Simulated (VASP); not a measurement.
Sb:

```
Sb
1.0
    -1.57654    1.57654    2.71194
     1.57654   -1.57654    2.71194
     1.57654    1.57654   -2.71194
Sb
1
Direct
  0.00000 0.00000 0.00000
```

- Program: VASP 6.6.1
- Task: relaxation of cell and atoms
- Functional: PBEsol-based screened hybrid with 25 % exact exchange
- Potentials or basis: VASP PAW PBE potentials, release 64 (Sb)
- Cutoff: 600 eV
- k mesh: 6 × 6 × 6
- Occupations: fermi-dirac, width 0.05 eV
- Spin: no spin polarisation

At the start: pressure -3.4 GPa; volume 26.96 Å³/atom.

Problem. How do energy, volume and symmetry change on relaxing?

Solution. Over 5 steps the energy falls by 18.8 meV/atom and the volume is 25.59 Å³/atom (-5.1 %); space group I4/mmm (No. 139, to 0.1 Å) before and after.

The path:
```
step  energy change (eV)  largest force (eV/Å)  pressure (GPa)  volume (Å³)
   1              0.0000                0.0000           -3.38        26.96
   2             -0.0115                0.0000            2.79        24.80
   3             -0.0173                0.0000            0.33        25.56
   4             -0.0187                0.0000           -0.01        25.60
   5             -0.0188                0.0000            0.02        25.59
```

Final structure:
```xyz
1
Lattice="-1.5632 1.5632 2.6185 1.5632 -1.5632 2.6185 1.5632 1.5632 -2.6185" Properties=species:S:1:pos:R:3 pbc="T T T"
Sb    0.0000    0.0000    0.0000
```

Caveat: the k points lie up to 0.39 Å⁻¹ apart in the final cell, too coarse for converged energies and pressures of a metal; the PAW data sets were made with another functional, which shifts forces and pressure a little; an odd number of electrons without spin polarisation forces a metal; a magnetic or distorted state may lie lower.

Timing: the VASP run behind this needed 34 min of wall time on one MPI rank of Intel Xeon 6975P-C (Granite Rapids). Launch command: `mpirun -np 1 vasp_std > vasp.out`. The host was shared, so the time is rough.
